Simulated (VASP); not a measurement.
Here is a VASP 6.6.1 calculation.

Contents of INCAR:

```
SYSTEM = Bi2S3
PREC = Accurate ; ENCUT = 500
EDIFF = 1E-7 ; ISMEAR = 0
SIGMA = 0.15 ; LREAL = .False.
LASPH = .True. ; NELM = 120
ALGO = Normal ; ISIF = 3
LWAVE = .False. ; LCHARG = .False.
GGA = PE ; IBRION = 2
NSW = 36 ; EDIFFG = -0.08
GGA_COMPAT = .False. ; NELMIN = 4
```

KPOINTS

```
regular mesh
0
Gamma
  3 3 2
  0 0 0
```

POSCAR

```
Bi2S3
1.0
    4.3845993600      0.0000000000      0.0000000000
   -2.1922996800      3.7971744300      0.0000000000
    0.0000000000      0.0000000000      8.0879415600
Bi S
2 3
Direct
    0.0000000000      0.0000000000      0.5000000000
    0.6666666700      0.3333333300      0.0000000000
    0.6666666700      0.3333333300      0.5000000000
    0.3333333300      0.6666666700      0.8050882000
    0.3333333300      0.6666666700      0.1949118000
```

Potentials or basis: VASP PAW PBE potentials, release 64 (Bi_d, S).

Run with:

```sh
$ cat potpaw_PBE.64/Bi_d/POTCAR potpaw_PBE.64/S/POTCAR > POTCAR
$ mpirun -np 1 vasp_std > vasp.out
```

Task: What does it give for the relaxed cell?

Result: a = 4.431 Å, b = 4.431 Å, c = 8.034 Å, α = 90.00°, β = 90.00°, γ = 120.00°.

Task: What does it give for the space group after relaxing (to 0.1 Å)?

Result: P-6m2 (No. 187).

Task: What does it give for the band gap on the k mesh?

Result: 0.06 eV.

Task: Estimate the relaxed volume.

Result: 27.33 Å³/atom.

Forces in eV/Å, atoms in the order of the input:
```
Bi   0.000  0.000  0.000
Bi   0.000  0.000  0.000
S    0.000  0.000  0.000
S    0.000  0.000  0.006
S    0.000  0.000 -0.006
```

Caveat: the k points lie up to 0.55 Å⁻¹ apart in the final cell; the smearing spreads over this small gap; spin-orbit coupling is left out, which moves the levels of the heavy elements. A k mesh can miss the band edges.

Cost: the PBE cell relaxation behind this (5 atoms in its input) needed 2.2 min (wall time) on one MPI rank of Intel Xeon 8481C. The host was shared, so the time is rough.
